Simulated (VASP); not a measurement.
# Pb (Fd-3m) in VASP: a series of runs

Runs on Pb. Level: r2SCAN. Tasks: single point.

Program: VASP 6.6.1. These are calculated values, not measurements. Logs are shortened: lines on timing, memory, paths and dates and some standing lists are left out, and cuts for length are marked.

### 1 The cell of the first run

Symmetry: Fd-3m, No. 227, cubic system. Conventional cell: a = 6.788 Å, b = 6.788 Å, c = 6.788 Å, α = 90.00°, β = 90.00°, γ = 90.00°. Pb (site symmetry -43m) has 4 Pb at 2.94 Å within 3.9 Å.

### 2 Single point, r2SCAN

Contents of POSCAR:

```
Pb
1.0
    0.0000000000      3.3938728618      3.3938728618
    3.3938728618      0.0000000000      3.3938728618
    3.3938728618      3.3938728618      0.0000000000
Pb
2
Direct
    0.0000000000      0.0000000000      0.0000000000
    0.2500000000      0.2500000000      0.2500000000
```

Contents of INCAR.step1:

```
SYSTEM = Pb
ALGO = Normal
EDIFF = 1E-4
ENCUT = 520
GGA = PE
ISMEAR = 0
LASPH = .True.
LCHARG = .False.
LREAL = .False.
LWAVE = .True.
NBANDS = 21
NELM = 60
PREC = Accurate
SIGMA = 0.1
```

Contents of INCAR.step2:

```
SYSTEM = Pb
ALGO = Normal
EDIFF = 1E-6
ENCUT = 520
ISIF = 2
ISMEAR = 0
ISTART = 1
LASPH = .True.
LCHARG = .False.
LMIXTAU = .True.
LREAL = .False.
LWAVE = .False.
METAGGA = R2SCAN
NBANDS = 21
NELM = 60
PREC = Accurate
SIGMA = 0.1
```

Contents of KPOINTS:

```
k-points
0
Gamma
  6 6 6
  0 0 0
```

Potentials or basis: VASP PAW PBE potentials, release 64 (Pb_d).

On the command line:

```sh
$ cat potpaw_PBE.64/Pb_d/POTCAR > POTCAR
$ cp INCAR.step1 INCAR
$ mpirun -np 1 vasp_std > vasp.out
$ cp INCAR.step2 INCAR
$ mpirun -np 1 vasp_std > vasp.out
```

OUTCAR:

```text
SYSTEM = Pb
   EDIFF = 1E-6
   ENCUT = 520
   ISIF = 2
   ISMEAR = 0
   ISTART = 1
   LASPH = .True.
   LREAL = .False.
   METAGGA = R2SCAN
   NELM = 60
   PREC = Accurate

 ion  position               nearest neighbor table
   1  0.000  0.000  0.000-   2 2.94   2 2.94   2 2.94   2 2.94
   2  0.250  0.250  0.250-   1 2.94   1 2.94   1 2.94   1 2.94

  LATTYP: Found a face centered cubic cell.
 ALAT       =     6.7877457236

  Lattice vectors:

 A1 = (   0.0000000000,   3.3938728618,   3.3938728618)
 A2 = (   3.3938728618,   0.0000000000,   3.3938728618)
 A3 = (   3.3938728618,   3.3938728618,   0.0000000000)

Analysis of symmetry for initial positions (statically):
=====================================================================
 Subroutine PRICEL returns:
 Original cell was already a primitive cell.

 Routine SETGRP: Setting up the symmetry group for a
 face centered cubic supercell.

 Subroutine GETGRP returns: Found 48 space group operations
 (whereof 24 operations were pure point group operations)
 out of a pool of 48 trial point group operations.

The static configuration has the point symmetry T_d .
 The point group associated with its full space group is O_h .

Analysis of symmetry for dynamics (positions and initial velocities):
=====================================================================
 Subroutine PRICEL returns:
 Original cell was already a primitive cell.

 Routine SETGRP: Setting up the symmetry group for a
 face centered cubic supercell.

 Subroutine GETGRP returns: Found 48 space group operations
 (whereof 24 operations were pure point group operations)
 out of a pool of 48 trial point group operations.

The dynamic configuration has the point symmetry T_d .
 The point group associated with its full space group is O_h .

 Subroutine INISYM returns: Found 48 space group operations
 (whereof 24 operations are pure point group operations),
 and found     1 'primitive' translations

----------------------------------------------------------------------------------------

                                     Primitive cell

  volume of cell :      78.1838

  direct lattice vectors                    reciprocal lattice vectors
     0.000000000  3.393872862  3.393872862    -0.147324317  0.147324317  0.147324317
     3.393872862  0.000000000  3.393872862     0.147324317 -0.147324317  0.147324317
     3.393872862  3.393872862  0.000000000     0.147324317  0.147324317 -0.147324317

  length of vectors
     4.799661030  4.799661030  4.799661030     0.255173202  0.255173202  0.255173202

  position of ions in fractional coordinates (direct lattice)
     0.000000000  0.000000000  0.000000000
     0.250000000  0.250000000  0.250000000

  ion indices of the primitive-cell ions
   primitive index   ion index
                 1           1
                 2           2

----------------------------------------------------------------------------------------

 KPOINTS: k-points

Automatic generation of k-mesh.
 Grid dimensions read from file:
 generate k-points for:    6    6    6

 Generating k-lattice:

  Cartesian coordinates                     Fractional coordinates (reciprocal lattice)
    -0.024554053  0.024554053  0.024554053     0.166666667  0.000000000  0.000000000
     0.024554053 -0.024554053  0.024554053     0.000000000  0.166666667  0.000000000
     0.024554053  0.024554053 -0.024554053     0.000000000  0.000000000  0.166666667

  Length of vectors
     0.042528867  0.042528867  0.042528867

  Shift w.r.t. Gamma in fractional coordinates (k-lattice)
     0.000000000  0.000000000  0.000000000

 Subroutine IBZKPT returns following result:
 ===========================================

 Found     16 irreducible k-points:

 Following reciprocal coordinates:
            Coordinates               Weight
  0.000000  0.000000  0.000000      1.000000
  0.166667  0.000000  0.000000      8.000000
  0.333333  0.000000  0.000000      8.000000
  0.500000  0.000000  0.000000      4.000000
  0.166667  0.166667  0.000000      6.000000
  0.333333  0.166667  0.000000     24.000000
[... 8 lines left out ...]
 -0.333333  0.333333  0.166667     24.000000
 -0.333333  0.500000  0.166667     12.000000
   k-points           NKPTS =     16   k-points in BZ     NKDIM =     16   number of bands    NBANDS=     21
   number of dos      NEDOS =    301   number of ions     NIONS =      2
   total plane-waves  NPLWV =  46656
   dimension x,y,z NGX =    36 NGY =   36 NGZ =   36
   dimension x,y,z NGXF=    72 NGYF=   72 NGZF=   72
   ions per type =               2
   NGX,Y,Z   is equivalent  to a cutoff of  12.47, 12.47, 12.47 a.u.
   NGXF,Y,Z  is equivalent  to a cutoff of  24.94, 24.94, 24.94 a.u.
 SYSTEM =  Pb
   PREC   = accura    normal or accurate (medium, high low for compatibility)
   ISTART =      1    job   : 0-new  1-cont  2-samecut
   ICHARG =      0    charge: 1-file 2-atom 10-const
   ISPIN  =      1    spin polarized calculation?
   LNONCOLLINEAR =      F non collinear calculations
   LSORBIT =      F    spin-orbit coupling
   LASPH  =      T    aspherical Exc in radial PAW
   ENCUT  =  520.0 eV  38.22 Ry    6.18 a.u.   8.92  8.92  8.92*2*pi/ulx,y,z
   NELM   =     60;   NELMIN=  2; NELMDL=  0     # of ELM steps
   EDIFF  = 0.1E-05   stopping-criterion for ELM
   LREAL  =      F    real-space projection
   EDIFFG = 0.1E-04   stopping-criterion for IOM
   NSW    =      0    number of steps for IOM
   IBRION =     -1    ionic relax: 0-MD 1-quasi-New 2-CG
   NFREE  =      0    steps in history (QN), initial steepest desc. (CG)
   ISIF   =      2    stress and relaxation
   ISYM   =      2    0-nonsym 1-usesym 2-fastsym
   POTIM  = 0.5000    time-step for ionic-motion
   TEBEG  =    0.0;   TEEND  =   0.0 temperature during run
   PSTRESS=    0.0 pullay stress
   NELECT =      28.0000    total number of electrons
   NUPDOWN=      -1.0000    fix difference up-down
   EMIN   =  10.00;   EMAX   =-10.00  energy-range for DOS
   EFERMI =   0.00;   METHOD = LEGACY
   ISMEAR =     0;   SIGMA  =   0.10  broadening in eV -4-tet -1-fermi 0-gaus
   EFERMI_NEDOS =   21; number of points for ismear=-14 and -15
   IALGO  =     38    algorithm
   IMIX   =      4    mixing-type and parameters
     AMIX     =   0.40;   BMIX     =  1.00
     AMIX_MAG =   1.60;   BMIX_MAG =  1.00
  volume/ion in A,a.u.               =      39.09       263.81
  Fermi-wavevector in a.u.,A,eV,Ry     =   1.162578  2.196953 18.389452  1.351587
  Thomas-Fermi vector in A             =   2.299137
   LORBIT       =      0    0 simple, 1 ext, 2 COOP (PROOUT), +10 PAW based schemes
   METAGGA = R2SCAN    functional components
   LHFCALC =     F    Hartree Fock is set to
   AEXX    =    0.0000 exact exchange contribution
   IVDW    =     0    specifies the selected vdW correction
   LEPSILON=     F    determine dielectric tensor
   LRPA    =     F    only Hartree local field effects (RPA)
 non-spin polarized calculation
 Gauss-broadening in eV      SIGMA  =   0.10
  energy-cutoff  :      520.00
  volume of cell :       78.18
 maximum number of plane-waves:      2126
   NGX = 17   NGY = 17   NGZ = 17

 number of electron      28.0000008 magnetization

 Free energy of the ion-electron system (eV)
  ---------------------------------------------------
  ext. energy  EPLUGINS =         0.00000000
  ---------------------------------------------------
  free energy    TOTEN  =      -112.14382610 eV

  energy without entropy =     -112.13849748  energy(sigma->0) =     -112.14116179

 E-fermi :   4.4841     XC(G=0):  -9.2433

 val. band max:        4.3337676519   @ k =  -0.1667   0.1667   0.0000
 cond. band min:       4.5216736562   @ k =   0.1667   0.0000   0.0000
 fundamental gap:      0.1879060043
 Fermi energy:         4.4841484725

 k-point     1 :       0.0000    0.0000    0.0000
  band No.  band energies     occupation
      1     -13.3041      2.00000
      2     -13.3041      2.00000
      3     -13.3041      2.00000
      4     -13.2150      2.00000
      5     -13.2150      2.00000
      6     -12.7116      2.00000
[... 13 lines left out ...]
     20      13.0691      0.00000
     21      13.0691      0.00000

 k-point     2 :       0.1667    0.0000    0.0000
  band No.  band energies     occupation
      1     -13.3313      2.00000
      2     -13.3313      2.00000
      3     -13.2978      2.00000
      4     -13.1744      2.00000
      5     -13.1744      2.00000
      6     -12.7490      2.00000
[... 13 lines left out ...]
     20      12.2153      0.00000
     21      12.2153      0.00000

 k-point     3 :       0.3333    0.0000    0.0000
  band No.  band energies     occupation
      1     -13.3552      2.00000
      2     -13.3552      2.00000
      3     -13.2846      2.00000
      4     -13.1289      2.00000
      5     -13.1289      2.00000
      6     -12.7816      2.00000
[... 13 lines left out ...]
     20      12.5411      0.00000
     21      12.5411      0.00000

 k-point     4 :       0.5000    0.0000    0.0000
  band No.  band energies     occupation
      1     -13.3610      2.00000
      2     -13.3610      2.00000
      3     -13.2777      2.00000
      4     -13.1160      2.00000
      5     -13.1160      2.00000
      6     -12.7883      2.00000
[... 13 lines left out ...]
     20      13.0367      0.00000
     21      13.6076      0.00000

 k-point     5 :       0.1667    0.1667    0.0000
  band No.  band energies     occupation
      1     -13.3271      2.00000
      2     -13.3265      2.00000
      3     -13.3265      2.00000
      4     -13.1779      2.00000
      5     -13.1291      2.00000
      6     -12.8392      2.00000
[... 13 lines left out ...]
     20      10.8477      0.00000
     21      13.7505      0.00000
[... 190 lines left out ...]
     20      13.4727      0.00000
     21      15.5508      0.00000

 k-point    14 :       0.5000    0.3333    0.1667
  band No.  band energies     occupation
      1     -13.3953      2.00000
      2     -13.3880      2.00000
      3     -13.2257      2.00000
      4     -13.0800      2.00000
      5     -13.0025      2.00000
      6     -12.9736      2.00000
[... 13 lines left out ...]
     20      12.8291      0.00000
     21      14.3085      0.00000

 k-point    15 :      -0.3333    0.3333    0.1667
  band No.  band energies     occupation
      1     -13.4182      2.00000
      2     -13.3946      2.00000
      3     -13.1766      2.00000
      4     -13.0381      2.00000
      5     -12.9876      2.00000
      6     -12.9826      2.00000
[... 13 lines left out ...]
     20      14.1195      0.00000
     21      14.1556      0.00000

 k-point    16 :      -0.3333    0.5000    0.1667
  band No.  band energies     occupation
      1     -13.4078      2.00000
      2     -13.4078      2.00000
      3     -13.1269      2.00000
      4     -13.1269      2.00000
      5     -12.9491      2.00000
      6     -12.9491      2.00000
[... 13 lines left out ...]
     20      13.8709      0.00000
     21      15.0594      0.00000

------------------------ aborting loop because EDIFF is reached ----------------------------------------

  FORCE on cell =-STRESS in cart. coord.  units (eV):
  Direction    XX          YY          ZZ          XY          YZ          ZX
  --------------------------------------------------------------------------------------
  -------------------------------------------------------------------------------------
  Total        1.3043140      1.3043140      1.3043140     -0.0000000      0.0000000      0.0000000
  in kB       26.7285892     26.7285892     26.7285892     -0.0000000      0.0000000      0.0000000
  external PRESSURE =      26.7285892 kB  Pullay stress =       0.0000000 kB

 VOLUME and BASIS-vectors are now :
 -----------------------------------------------------------------------------
  energy-cutoff  :      520.00
  volume of cell :       78.18
      direct lattice vectors                 reciprocal lattice vectors
     0.000000000  3.393872862  3.393872862    -0.147324317  0.147324317  0.147324317
     3.393872862  0.000000000  3.393872862     0.147324317 -0.147324317  0.147324317
     3.393872862  3.393872862  0.000000000     0.147324317  0.147324317 -0.147324317

 POSITION                                       TOTAL-FORCE (eV/Angst)
 -----------------------------------------------------------------------------------
      0.00000      0.00000      0.00000         0.000000      0.000000     -0.000000
      1.69694      1.69694      1.69694        -0.000000     -0.000000      0.000000
 -----------------------------------------------------------------------------------
    total drift:                                0.000000      0.000000      0.000000

  FREE ENERGIE OF THE ION-ELECTRON SYSTEM (eV)
  ---------------------------------------------------
  free  energy   TOTEN  =      -112.1438261042 eV

  energy  without entropy=     -112.1384974844  energy(sigma->0) =     -112.14116179
```

It took 2.1 min on 1 thread of Intel Xeon 6975P-C, shared host; peak memory 0.22 GiB.

Results:

```
Free energy            : -112.1438 eV
Pressure               : 2.7 GPa
Band gap on the k mesh : zero (band 14 reaches 4.98 eV, above the bottom of band 15 at 3.71 eV)
```

Caveat: the PAW data sets were made with another functional, which shifts forces and pressure a little; spin-orbit coupling is left out, which moves the levels of the heavy elements.

(Continued in part 2 of 2.)
